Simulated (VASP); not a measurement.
Here is a VASP 6.6.1 calculation.

File INCAR:

```
SYSTEM = Mg3CdSe4
PREC = Accurate
ENCUT = 600
EDIFF = 1E-6
ISMEAR = 0
SIGMA = 0.1
LREAL = .FALSE.
LASPH = .TRUE.
NELM = 80
ALGO = Fast
ISIF = 3
LWAVE = .FALSE.
LCHARG = .FALSE.
GGA = PE
IBRION = 2
NSW = 100
EDIFFG = -0.01
```

The input KPOINTS:

```
Automatic mesh
0
G
  8 8 8
  0 0 0
```

Contents of POSCAR:

```
Mg3CdSe4
1.0
    5.5805012196      0.0000000000      0.0000000000
    0.0000000000      5.5805012196      0.0000000000
    0.0000000000      0.0000000000      5.5805012196
Mg Cd Se
3 1 4
Direct
    0.5000000000      0.0000000000      0.0000000000
    0.0000000000      0.0000000000      0.5000000000
    0.0000000000      0.5000000000      0.0000000000
    0.5000000000      0.5000000000      0.5000000000
    0.0000000000      0.5000000000      0.5000000000
    0.5000000000      0.5000000000      0.0000000000
    0.0000000000      0.0000000000      0.0000000000
    0.5000000000      0.0000000000      0.5000000000
```

Potentials or basis: VASP PAW PBE potentials, release 64 (Mg, Cd, Se).

The run is started by

```console
$ cat potpaw_PBE.64/Mg/POTCAR potpaw_PBE.64/Cd/POTCAR potpaw_PBE.64/Se/POTCAR > POTCAR
$ mpirun -np 1 vasp_std > vasp.out
```

Task: Predict the band gap on the k mesh.

Result: Zero (bands 21 and 22 overlap by 0.21 eV).

Final structure:
```
Mg Cd Se
1.0
     5.58050    0.00000    0.00000
     0.00000    5.58050    0.00000
     0.00000    0.00000    5.58050
Mg Cd Se
3 1 4
Direct
  0.50000 0.00000 0.00000
  0.00000 0.00000 0.50000
  0.00000 0.50000 0.00000
  0.50000 0.50000 0.50000
  0.00000 0.50000 0.50000
  0.50000 0.50000 0.00000
  0.00000 0.00000 0.00000
  0.50000 0.00000 0.50000
```

Caveat: the relaxation stopped at its first step, so nothing moved; semilocal functionals underestimate gaps, and a narrow one can read as zero.

Time and hardware: the PBE cell relaxation behind this (8 atoms in its input) took 3.6 min (wall time) on one MPI rank of virtual AMD Turin. The host was shared, so the time is rough.
